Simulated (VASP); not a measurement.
# Ti (Amm2) in VASP: single point with r2SCAN

Aim: the single point of Ti with r2SCAN.

All numbers are computed with VASP 6.6.1; they aren't measurements. Logs are shortened: lines on timing, memory, paths and dates and some standing lists are left out, and cuts for length are marked.

### 1 The cell of the first run

The structure is orthorhombic, space group Amm2 (No. 38). The conventional cell has a = 2.825 Å, b = 7.912 Å, c = 4.568 Å, α = 90.00°, β = 90.00°, γ = 90.00°. Within 3.7 Å of Ti (site symmetry mm2) lie 14 Ti at 2.82 to 3.15 Å. Within 3.5 Å of Ti (site symmetry m) lie 11 Ti at 2.64 to 3.15 Å.

### 2 Single point, r2SCAN (atom 1 (Ti) moved by (-0.200, +0.000) A along x and y)

POSCAR reads:

```
Ti
1.0
    4.5680217062      0.0000000000      0.0000000000
   -2.2840108531      3.9560228426      0.0000000000
    0.0000000000      0.0000000000      2.8245629368
Ti
3
Direct
   -0.0437826291      0.0000000000      0.0000000000
    0.3333333333      0.6666666667      0.5000000000
    0.6666666667      0.3333333333      0.5000000000
```

INCAR.step1 reads:

```
SYSTEM = Ti
PREC = Accurate ; ENCUT = 520
ISMEAR = 0 ; SIGMA = 0.15
LREAL = .FALSE. ; LASPH = .TRUE.
NELM = 100 ; NBANDS = 25
GGA = PE ; ALGO = Normal
EDIFF = 1E-4 ; LWAVE = .TRUE.
LCHARG = .FALSE.
```

INCAR.step2 reads:

```
SYSTEM = Ti
PREC = Accurate ; ENCUT = 520
EDIFF = 1E-6 ; ISMEAR = 0
SIGMA = 0.15 ; LREAL = .FALSE.
LASPH = .TRUE. ; NELM = 100
ALGO = Normal ; ISIF = 2
LWAVE = .FALSE. ; LCHARG = .TRUE.
METAGGA = R2SCAN ; LMIXTAU = .TRUE.
LELF = .TRUE. ; LVHAR = .TRUE.
NBANDS = 25 ; ISTART = 1
```

KPOINTS reads:

```
Automatic mesh
0
G
  12 12 16
  0 0 0
```

Potentials or basis: VASP PAW PBE potentials, release 64 (Ti_sv).

Command:

```
cat potpaw_PBE.64/Ti_sv/POTCAR > POTCAR
cp INCAR.step1 INCAR
mpirun -np 1 vasp_std > vasp.out
cp INCAR.step2 INCAR
mpirun -np 1 vasp_std > vasp.out
```

OUTCAR:

```text
SYSTEM = Ti
   PREC = Accurate
   ENCUT = 520
   EDIFF = 1E-6
   ISMEAR = 0
   LREAL = .FALSE.
   LASPH = .TRUE.
   NELM = 100
   ISIF = 2
   METAGGA = R2SCAN
   ISTART = 1

 ion  position               nearest neighbor table
   1  0.956  0.000  0.000-   3 2.84   3 2.84   2 2.84   2 2.84
   2  0.333  0.667  0.500-   3 2.64   3 2.64   3 2.64   1 2.84   1 2.84
   3  0.667  0.333  0.500-   2 2.64   2 2.64   2 2.64   1 2.84   1 2.84

  LATTYP: Found a hexagonal cell.
 ALAT       =     4.5680217062
 C/A-ratio  =     0.6183339569

  Lattice vectors:

 A1 = (   4.5680217062,   0.0000000000,   0.0000000000)
 A2 = (  -2.2840108531,   3.9560228426,   0.0000000000)
 A3 = (   0.0000000000,   0.0000000000,   2.8245629368)

Analysis of symmetry for initial positions (statically):
=====================================================================
 Subroutine PRICEL returns:
 Original cell was already a primitive cell.

 Routine SETGRP: Setting up the symmetry group for a
 hexagonal supercell.

 Subroutine GETGRP returns: Found  4 space group operations
 (whereof  4 operations were pure point group operations)
 out of a pool of 24 trial point group operations.

The static configuration has the point symmetry C_2v.

Analysis of symmetry for dynamics (positions and initial velocities):
=====================================================================
 Subroutine PRICEL returns:
 Original cell was already a primitive cell.

 Routine SETGRP: Setting up the symmetry group for a
 hexagonal supercell.

 Subroutine GETGRP returns: Found  4 space group operations
 (whereof  4 operations were pure point group operations)
 out of a pool of 24 trial point group operations.

The dynamic configuration has the point symmetry C_2v.

 Subroutine INISYM returns: Found  4 space group operations
 (whereof  4 operations are pure point group operations),
 and found     1 'primitive' translations

----------------------------------------------------------------------------------------

                                     Primitive cell

  volume of cell :      51.0432

  direct lattice vectors                    reciprocal lattice vectors
     4.568021706  0.000000000  0.000000000     0.218913145  0.126389563  0.000000000
    -2.284010853  3.956022843  0.000000000     0.000000000  0.252779127  0.000000000
     0.000000000  0.000000000  2.824562937     0.000000000  0.000000000  0.354037075

  length of vectors
     4.568021706  4.568021706  2.824562937     0.252779127  0.252779127  0.354037075

  position of ions in fractional coordinates (direct lattice)
     0.956217371  0.000000000  0.000000000
     0.333333333  0.666666667  0.500000000
     0.666666667  0.333333333  0.500000000

  ion indices of the primitive-cell ions
   primitive index   ion index
                 1           1
                 2           2
                 3           3

----------------------------------------------------------------------------------------

 KPOINTS: Automatic mesh

Automatic generation of k-mesh.
 Grid dimensions read from file:
 generate k-points for:   12   12   16

 Generating k-lattice:

  Cartesian coordinates                     Fractional coordinates (reciprocal lattice)
     0.018242762  0.010532464  0.000000000     0.083333333 -0.000000000  0.000000000
     0.000000000  0.021064927  0.000000000     0.000000000  0.083333333  0.000000000
     0.000000000  0.000000000  0.022127317     0.000000000  0.000000000  0.062500000

  Length of vectors
     0.021064927  0.021064927  0.022127317

  Shift w.r.t. Gamma in fractional coordinates (k-lattice)
     0.000000000  0.000000000  0.000000000

 Subroutine IBZKPT returns following result:
 ===========================================

 Found    387 irreducible k-points:

 Following reciprocal coordinates:
            Coordinates               Weight
  0.000000  0.000000  0.000000      1.000000
  0.083333  0.000000  0.000000      4.000000
  0.000000  0.083333  0.000000      2.000000
  0.166667 -0.000000  0.000000      4.000000
  0.000000  0.166667  0.000000      2.000000
  0.250000  0.000000  0.000000      4.000000
[... 16 lines left out ...]
 -0.083333  0.416667  0.000000      4.000000
 -0.416667  0.333333  0.000000      4.000000
 [... further k-points ...]
   k-points           NKPTS =    387   k-points in BZ     NKDIM =    387   number of bands    NBANDS=     25
   number of dos      NEDOS =    301   number of ions     NIONS =      3
   total plane-waves  NPLWV =  31104
   dimension x,y,z NGX =    36 NGY =   36 NGZ =   24
   dimension x,y,z NGXF=    72 NGYF=   72 NGZF=   48
   ions per type =               3
   NGX,Y,Z   is equivalent  to a cutoff of  13.10, 13.10, 14.13 a.u.
   NGXF,Y,Z  is equivalent  to a cutoff of  26.20, 26.20, 28.25 a.u.
 SYSTEM =  Ti
   PREC   = accura    normal or accurate (medium, high low for compatibility)
   ISTART =      1    job   : 0-new  1-cont  2-samecut
   ICHARG =      0    charge: 1-file 2-atom 10-const
   ISPIN  =      1    spin polarized calculation?
   LNONCOLLINEAR =      F non collinear calculations
   LSORBIT =      F    spin-orbit coupling
   LASPH  =      T    aspherical Exc in radial PAW
   ENCUT  =  520.0 eV  38.22 Ry    6.18 a.u.   8.49  8.49  5.25*2*pi/ulx,y,z
   NELM   =    100;   NELMIN=  2; NELMDL=  0     # of ELM steps
   EDIFF  = 0.1E-05   stopping-criterion for ELM
   LREAL  =      F    real-space projection
   EDIFFG = 0.1E-04   stopping-criterion for IOM
   NSW    =      0    number of steps for IOM
   IBRION =     -1    ionic relax: 0-MD 1-quasi-New 2-CG
   NFREE  =      0    steps in history (QN), initial steepest desc. (CG)
   ISIF   =      2    stress and relaxation
   ISYM   =      2    0-nonsym 1-usesym 2-fastsym
   POTIM  = 0.5000    time-step for ionic-motion
   TEBEG  =    0.0;   TEEND  =   0.0 temperature during run
   PSTRESS=    0.0 pullay stress
   NELECT =      36.0000    total number of electrons
   NUPDOWN=      -1.0000    fix difference up-down
   EMIN   =  10.00;   EMAX   =-10.00  energy-range for DOS
   EFERMI =   0.00;   METHOD = LEGACY
   ISMEAR =     0;   SIGMA  =   0.15  broadening in eV -4-tet -1-fermi 0-gaus
   EFERMI_NEDOS =   21; number of points for ismear=-14 and -15
   IALGO  =     38    algorithm
   IMIX   =      4    mixing-type and parameters
     AMIX     =   0.40;   BMIX     =  1.00
     AMIX_MAG =   1.60;   BMIX_MAG =  1.00
  volume/ion in A,a.u.               =      17.01       114.82
  Fermi-wavevector in a.u.,A,eV,Ry     =   1.457235  2.753775 28.892432  2.123534
  Thomas-Fermi vector in A             =   2.574060
   LORBIT       =      0    0 simple, 1 ext, 2 COOP (PROOUT), +10 PAW based schemes
   METAGGA = R2SCAN    functional components
   LHFCALC =     F    Hartree Fock is set to
   AEXX    =    0.0000 exact exchange contribution
   IVDW    =     0    specifies the selected vdW correction
   LEPSILON=     F    determine dielectric tensor
   LRPA    =     F    only Hartree local field effects (RPA)
 non-spin polarized calculation
 Gauss-broadening in eV      SIGMA  =   0.15
  energy-cutoff  :      520.00
  volume of cell :       51.04
 maximum number of plane-waves:      1402
 NGX is ok and might be reduce to    36

 number of electron      35.9999989 magnetization

 Free energy of the ion-electron system (eV)
  ---------------------------------------------------
  ext. energy  EPLUGINS =         0.00000000
  ---------------------------------------------------
  free energy    TOTEN  =       -38.83903131 eV

  energy without entropy =      -38.81464216  energy(sigma->0) =      -38.82683673

 E-fermi :   8.4974     XC(G=0): -12.4937

 val. band max:        8.4941934977   @ k =  -0.3333   0.2500   0.0000
 cond. band min:       8.4986397668   @ k =   0.3333   0.3333   0.2500
 fundamental gap:      0.0044462691
 Fermi energy:         8.4973642939

 k-point     1 :       0.0000    0.0000    0.0000
  band No.  band energies     occupation
      1     -50.7039      2.00000
      2     -50.4964      2.00000
      3     -50.3393      2.00000
      4     -26.0505      2.00000
      5     -26.0457      2.00000
      6     -25.8903      2.00000
[... 17 lines left out ...]
     24      10.2249      0.00000
     25      10.8167      0.00000

 k-point     2 :       0.0833    0.0000    0.0000
  band No.  band energies     occupation
      1     -50.7023      2.00000
      2     -50.4953      2.00000
      3     -50.3422      2.00000
      4     -26.0849      2.00000
      5     -26.0369      2.00000
      6     -25.8938      2.00000
[... 17 lines left out ...]
     24      10.2576      0.00000
     25      10.8141      0.00000

 k-point     3 :       0.0000    0.0833    0.0000
  band No.  band energies     occupation
      1     -50.7022      2.00000
      2     -50.4954      2.00000
      3     -50.3422      2.00000
      4     -26.1014      2.00000
      5     -25.9849      2.00000
      6     -25.9478      2.00000
[... 17 lines left out ...]
     24      10.4626      0.00000
     25      10.6022      0.00000

 k-point     4 :       0.1667   -0.0000    0.0000
  band No.  band energies     occupation
      1     -50.6978      2.00000
      2     -50.4918      2.00000
      3     -50.3504      2.00000
      4     -26.1216      2.00000
      5     -26.0534      2.00000
      6     -25.8547      2.00000
[... 17 lines left out ...]
     24      10.2160      0.00000
     25      11.0033      0.00000
[... 477 lines left out ...]
 k-point    22 :       0.3333    0.0833    0.0000
  band No.  band energies     occupation
      1     -50.6828      2.00000
      2     -50.4698      2.00000
      3     -50.3884      2.00000
      4     -26.1859      2.00000
      5     -26.0212      2.00000
      6     -25.7994      2.00000
[... 17 lines left out ...]
     24      11.0186      0.00000
     25      11.1034      0.00000

 k-point    23 :      -0.0833    0.4167    0.0000
  band No.  band energies     occupation
      1     -50.6816      2.00000
      2     -50.4717      2.00000
      3     -50.3879      2.00000
      4     -26.1868      2.00000
      5     -26.0030      2.00000
      6     -25.8233      2.00000
[... 17 lines left out ...]
     24      11.0743      0.00000
     25      11.1380      0.00000

 k-point    24 :      -0.4167    0.3333    0.0000
  band No.  band energies     occupation
      1     -50.6832      2.00000
      2     -50.4693      2.00000
      3     -50.3885      2.00000
      4     -26.1833      2.00000
      5     -26.0285      2.00000
      6     -25.8004      2.00000
[... 17 lines left out ...]
     24      10.9699      0.00000
     25      11.0980      0.00000

 [... further k-points ...]

------------------------ aborting loop because EDIFF is reached ----------------------------------------

  FORCE on cell =-STRESS in cart. coord.  units (eV):
  Direction    XX          YY          ZZ          XY          YZ          ZX
  --------------------------------------------------------------------------------------
  -------------------------------------------------------------------------------------
  Total        0.8178497      0.4366862      0.1370797      0.0000000      0.0000000      0.0000000
  in kB       25.6711820     13.7069817      4.3027448      0.0000000      0.0000000      0.0000000
  external PRESSURE =      14.5603028 kB  Pullay stress =       0.0000000 kB

 VOLUME and BASIS-vectors are now :
 -----------------------------------------------------------------------------
  energy-cutoff  :      520.00
  volume of cell :       51.04
      direct lattice vectors                 reciprocal lattice vectors
     4.568021706  0.000000000  0.000000000     0.218913145  0.126389563  0.000000000
    -2.284010853  3.956022843  0.000000000     0.000000000  0.252779127  0.000000000
     0.000000000  0.000000000  2.824562937     0.000000000  0.000000000  0.354037075

 POSITION                                       TOTAL-FORCE (eV/Angst)
 -----------------------------------------------------------------------------------
      4.36802      0.00000      0.00000         0.835803      0.000000      0.000000
     -0.00000      2.63735      1.41228        -0.417902     -0.131961      0.000000
      2.28401      1.31867      1.41228        -0.417902      0.131961      0.000000
 -----------------------------------------------------------------------------------
    total drift:                                0.000031     -0.000000      0.000000

  FREE ENERGIE OF THE ION-ELECTRON SYSTEM (eV)
  ---------------------------------------------------
  free  energy   TOTEN  =       -38.8390313054 eV

  energy  without entropy=      -38.8146421638  energy(sigma->0) =      -38.82683673
```

It took 15 min on 1 thread of Intel Xeon 6975P-C (Granite Rapids), shared host; peak memory 0.47 GiB.

What came out:

```
Free energy            : -38.8390 eV
Pressure               : 1.5 GPa
Largest force          : 0.836 eV/Å
Band gap on the k mesh : zero (bands 18 and 19 overlap by 0.28 eV)
```

Forces in eV/Å, atoms in the order of the input:
```
Ti   0.836  0.000  0.000
Ti  -0.418 -0.132  0.000
Ti  -0.418  0.132  0.000
```

Stress tensor (GPa, compression positive):
```
2.57 0.00 0.00
0.00 1.37 0.00
0.00 0.00 0.43
```

Caveat: the cell differs from its parent crystal (atom 1 (Ti) moved by (-0.200, +0.000) A along x and y); the PAW data sets were made with another functional, which shifts forces and pressure a little.
